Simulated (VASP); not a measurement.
Here is a VASP 6.6.1 calculation.

File INCAR:

```
  ALGO = All
  EDIFF = 1E-6
  ENCUT = 530
  GGA = PE
  GGA_COMPAT = F
  ISEARCH = 1
  ISIF = 2
  ISMEAR = -1
  ISPIN = 2
  KPAR = 4
  LASPH = T
  LCHARG = F
  LDAU = T
  LDAUJ = 0
  LDAUL = 2
  LDAUPRINT = 1
  LDAUTYPE = 2
  LDAUU = 6
  LMAXMIX = 4
  LORBIT = 11
  LREAL = F
  LWAVE = F
  MAGMOM = 1.73 0.41
  NBANDS = 24
  NELM = 300
  PREC = Accurate
  SIGMA = 0.05
```

The input KPOINTS:

```
k-points
0
Gamma
  9 5 9
```

POSCAR

```
V
1.0
    0.0000000000      0.0000000000      3.0287000000
    3.0287000000     -3.0287000000      0.0000000000
    1.5143500000      1.5143500000     -1.5143500000
V
2
Direct
    0.0000000000      0.0000000000      0.0000000000
    0.5000000000      0.5000000000      0.0000000000
```

Potentials or basis: VASP PAW PBE potentials, release 64 (V_sv).

Command:

```bash
$ cat potpaw_PBE.64/V_sv/POTCAR > POTCAR
$ mpirun -np 4 vasp_std > vasp.out
```

Problem. Predict the net moment.

Solution. 0.00 μB per cell.

Problem. What does it give for the pressure?

Solution. 43.6 GPa.

Eigenvalues of the final occupation matrices:
```csv
site,spin,trace,eigenvalues
site 1 d,1,2.75,0.24 0.29 0.66 0.73 0.82
site 1 d,2,0.33,0.04 0.05 0.07 0.07 0.10
site 2 d,1,0.33,0.04 0.05 0.07 0.07 0.10
site 2 d,2,2.75,0.24 0.29 0.66 0.73 0.82
```

Caveat: the cell stands under pressure; the U is typed as a test and isn't derived for this compound. The state reached can hang on the start; a lower one may exist.

The PBE+U single point behind this (2 atoms in its input) took 5.5 min of wall time on 4 MPI ranks of AMD EPYC 7571. The host was shared with other jobs.
